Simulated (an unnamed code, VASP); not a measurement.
## Co in VASP and in the unnamed code

```
CELL_PARAMETERS angstrom
0.00000 2.42673 2.42673
2.42673 0.00000 2.42673
2.42673 2.42673 0.00000
ATOMIC_POSITIONS crystal
Co 0.12500 0.12500 0.12500
Co 0.87500 0.87500 0.87500
```

Alike in both runs: functional r2SCAN; k mesh 11 × 11 × 11; occupations fermi-dirac, width 0.1 eV; no spin polarisation.

The unnamed code relaxed the structure, and its values are those at the end. VASP's run is a single point on that final structure, the one shown.

```csv
,VASP,unnamed code
version,VASP 6.6.1,unnamed code
potentials or method,"VASP PAW PBE potentials, release 64 (Co)","plane waves (500 eV) with PAW, scalar-relativistic"
plane-wave cutoff (eV),520,500
valence electrons in the cell,18,34
```

VASP gave:

* pressure (GPa): -0.5

Which values does the unnamed code return?

Pressure (GPa): 0.0.

VASP's potentials were made for PBE, not for r2SCAN. With one functional, cell and mesh, what is left measures potentials, basis and numerics. VASP's potentials hold 18 valence electrons a cell and the unnamed code's 34, so a difference there can come from the potentials and not from the codes.

Cost of the runs:

|  | VASP | unnamed code |
| --- | --- | --- |
| wall time | not given | 37 s |
| run on | 1 core | 1 thread |
| processor | AMD EPYC 9R45 (Zen 5) | Intel Xeon Platinum 8259CL (Skylake/Cascade Lake) |
| launch command | `mpirun -np 1 vasp_std > vasp.out` | `dft run input.yaml --threads 1 --pin off --max-ram 3584MiB --backend cpu --events-out ev --progress --plain --runs-dir out` |

Each run was timed once on a host shared with other jobs, which can slow it. The unnamed code's time covers its whole relaxation, of 5 steps. The unnamed code was a development build.
